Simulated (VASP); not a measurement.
A run of VASP 6.6.1 is set up as follows.

Contents of INCAR:

```
PREC = Accurate ; ENCUT = 520
EDIFF = 1E-6 ; ISMEAR = 0
SIGMA = 0.1 ; LREAL = False
LASPH = True ; NELM = 80
ALGO = Normal ; ISIF = 2
LWAVE = False ; LCHARG = True
GGA = PE ; LELF = True
LVHAR = True ; NBANDS = 38
```

Contents of KPOINTS:

```
regular mesh
0
Gamma
  12 12 4
```

File POSCAR:

```
Ti2BiO3
1.0
    3.1167477305      0.0000000000      0.0000000000
   -1.5583738653      2.6991827118      0.0000000000
    0.0000000000      0.0000000000     12.8505138116
Ti Bi O
2 1 3
Direct
    0.6666666667      0.3333333333      0.0982311027
    0.3333333333      0.6666666667      0.9017688973
    0.0000000000      0.0000000000      0.5000000000
    0.0000000000      0.0000000000      0.0000000000
    0.6666666667      0.3333333333      0.8365390586
    0.3333333333      0.6666666667      0.1634609414
```

Potentials or basis: VASP PAW PBE potentials, release 64 (Ti_sv, Bi_d, O).

Command:

```sh
$ cat potpaw_PBE.64/Ti_sv/POTCAR potpaw_PBE.64/Bi_d/POTCAR potpaw_PBE.64/O/POTCAR > POTCAR
$ mpirun -np 1 vasp_std > vasp.out
```

**Question.** Estimate the largest force.

**Answer.** 0.048 eV/Å.

**Question.** Estimate the pressure.

**Answer.** 0.1 GPa.

**Question.** What does it give for the band gap on the k mesh?

**Answer.** Zero (an odd number of electrons rules out a gap without spin polarisation).

Forces on the atoms (eV/Å):
```
Ti   0.000  0.000 -0.016
Ti   0.000  0.000  0.016
Bi   0.000  0.000  0.000
O    0.000  0.000  0.000
O    0.000  0.000 -0.048
O    0.000  0.000  0.048
```

Caveat: spin-orbit coupling is left out, which moves the levels of the heavy elements; an odd number of electrons without spin polarisation forces a metal; a magnetic or distorted state may lie lower; semilocal functionals often make such compounds metallic where correlation or magnetic order opens a gap, which also shifts bond lengths.

The PBE single point behind this (6 atoms in its input) took 7.5 min of wall time on one MPI rank of Intel Xeon 8259CL. The host was shared with other jobs, which can slow a run.
